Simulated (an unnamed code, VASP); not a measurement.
# Ca: VASP beside the unnamed code

```
Ca
1.0
     3.15436   -6.69491    0.00000
     3.15436    6.69491    0.00000
     0.00000    0.00000    3.91086
Ca
4
Direct
  0.13266 0.86734 0.00000
  0.63266 0.36734 0.50000
  0.86734 0.13266 0.00000
  0.36734 0.63266 0.50000
```

Alike in both runs: functional PBEsol; k mesh 8 × 8 × 12; occupations gaussian, width 0.1 eV; no spin polarisation.

The unnamed code relaxed the structure, and its values are those at the end. VASP's run is a single point on that final structure, the one shown.

|  | VASP | unnamed code |
| --- | --- | --- |
| version | VASP 6.6.1 | unnamed code |
| potentials or method | VASP PAW PBE potentials, release 64 (Ca_sv) | scalar-relativistic, plane waves, PAW |
| plane-wave cutoff (eV) | 520 | 420 |
| valence electrons in the cell | 40 | 40 |

VASP gave:

| Property | Result |
| --- | --- |
| gap on the k mesh at the Fermi level (eV) | none |
| pressure (GPa) | 0.0 |
| rms of the force components (eV/Å) | 0.004 |

**Question.** Which values does the unnamed code return?

**Answer.** gap on the k mesh at the Fermi level (eV): none; pressure (GPa): 0.0; rms of the force components (eV/Å): 0.003.

VASP's potentials were made for PBE, not for PBEsol. A gap of «none» marks a metal or a gap that the smearing closes. The unnamed code's warnings: structure snapped to symmetry.
